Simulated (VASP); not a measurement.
Runs of VASP 6.6.1 on SrTe. The structure is cubic, space group Pm-3m (No. 221). Conventional cell: a = 4.079 Å, b = 4.079 Å, c = 4.079 Å, α = 90.00°, β = 90.00°, γ = 90.00°. Sr (site symmetry m-3m) has 8 Te at 3.53 Å and 6 Sr at 4.08 Å within 4.6 Å. Within 4.6 Å of Te (site symmetry m-3m) lie 8 Sr at 3.53 Å and 6 Te at 4.08 Å. 

```tsv
level	k mesh	cutoff (eV)	grid for exact exchange (PRECFOCK)	share of exact exchange	screening parameter	gap on the mesh (eV)	pressure (GPa)
PBE	4 × 4 × 4	500	-	-	-	0.43	(c)
r2SCAN	4 × 4 × 4	550	-	-	-	0.87	0.3
PBE	6 × 6 × 6	500	-	-	-	(b)	0.3
HSE06	4 × 4 × 4	400	Normal	0.25	0.2079 1/Å	1.08	-0.1
PBE0	4 × 4 × 4	400	Normal	0.25	-	1.77	(a)
```

Alike in all rows: task single point; potentials or basis VASP PAW PBE potentials, release 64 (Sr_sv, Te); no spin polarisation; cell as given; smearing gaussian 0.01 eV.

Question: Fill in the values left out.

Answer: (a) -0.2; (b) 0.45; (c) 0.5.

Caveats: the structure was generated, so it needn't be the stable form of SrTe; spin-orbit coupling is left out, which moves the levels of the heavy elements; the PAW data sets were made with another functional, which shifts forces and pressure a little (at least some runs); semilocal functionals underestimate gaps, and a narrow one can read as zero (at least some runs).

A k mesh can miss the band edges, and the runs leave out spin-orbit coupling on Sr, Te.

Wall-clock times with 2 atoms in the input: PBE single point (2 runs), 21 to 32 s each; r2SCAN single point, 81 s; PBE0 single point, 8.6 min; HSE06 single point, 9.5 min. They ran on one MPI rank of Intel Xeon 8259CL. Launch command: `mpirun -np 1 vasp_std > vasp.out`. Each time covers all that its run computed. The hosts were shared with other jobs, which can slow a run.
